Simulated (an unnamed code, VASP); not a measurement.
**One calculation of S, two programs**

```
CELL_PARAMETERS angstrom
2.36034 0.00000 0.00000
0.00000 2.36034 0.00000
0.00000 0.00000 4.59066
ATOMIC_POSITIONS crystal
S 0.00000 0.00000 0.00000
```

Alike in both runs: task relaxation of cell and atoms; functional PBE; k mesh 24 × 24 × 12; occupations gaussian, width 0.1 eV; no spin polarisation.

|  | VASP | unnamed code |
| --- | --- | --- |
| version | VASP 6.6.1 | unnamed code |
| potentials or method | VASP PAW PBE potentials, release 64 (S) | scalar-relativistic, plane waves, PAW |
| plane-wave cutoff (eV) | 600 | 420 |
| valence electrons in the cell | 6 | 6 |

VASP gave:

```
gap on the k mesh at the Fermi level, each at its own relaxed structure (eV)  : none
relaxed volume (Å³/atom)                                                      : 25.64
relaxed length of the cell vector where the two differ most in proportion (Å) : 4.590
```

Question: Estimate the unnamed code's values.

Answer: gap on the k mesh at the Fermi level, each at its own relaxed structure (eV): none; relaxed volume (Å³/atom): 25.30; relaxed length of the cell vector where the two differ most in proportion (Å): 4.522.

A gap of «none» marks a metal or a gap that the smearing closes.
